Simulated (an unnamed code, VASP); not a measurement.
SiC in VASP and in the unnamed code

```
CELL_PARAMETERS angstrom
3.14233 0.00000 0.00000
-1.57117 2.72134 0.00000
0.00000 0.00000 4.74492
ATOMIC_POSITIONS crystal
Si 0.33333 0.66667 0.00460
Si 0.66667 0.33333 0.50460
C 0.33333 0.66667 0.42525
C 0.66667 0.33333 0.92525
```

Alike in both runs: task single point; functional LDA; k mesh 12 × 12 × 6; occupations gaussian, width 0.05 eV; no spin polarisation.

```csv
,VASP,unnamed code
version,VASP 6.6.1,unnamed code
potentials or method,"VASP PAW LDA potentials, release 64 (Si, C), cutoff 520 eV","scalar-relativistic, plane waves, PAW"
valence electrons in the cell,16,16
```

The unnamed code gave:

```
gap on the k mesh at the Fermi level (eV)                     : 0.53
least direct gap on the mesh (eV)                             : 2.09
pressure (GPa)                                                : -1.9
traceless stress, the component that is largest in VASP (GPa) : 11.43
rms of the force components (eV/Å)                            : 1.128
```

Q: Which values does VASP return?

A: gap on the k mesh at the Fermi level (eV): 0.52; least direct gap on the mesh (eV): 2.09; pressure (GPa): -1.5; traceless stress, the component that is largest in VASP (GPa): 11.48; rms of the force components (eV/Å): 1.128.

LDA's correlation is that of Perdew and Zunger in VASP and of Perdew and Wang (1992) in the unnamed code. Atom by atom the forces differ by 0.000 eV/Å (rms over components).

Time and hardware:

|  | VASP | unnamed code |
| --- | --- | --- |
| wall time | not given | 9.9 s |
| run on | 1 core | 1 thread |
| processor | Intel Xeon 6975P-C (Granite Rapids) | Arm Neoverse N1 |
| launch command | `mpirun -np 1 vasp_std > vasp.out` | `dft run input.yaml --threads 1 --pin off --max-ram 2048MiB --backend cpu --events-out ev --progress --plain --runs-dir out` |

Each run was timed once on a shared host, so it is rough. A time includes anything else that the run computed. The unnamed code was a development build.
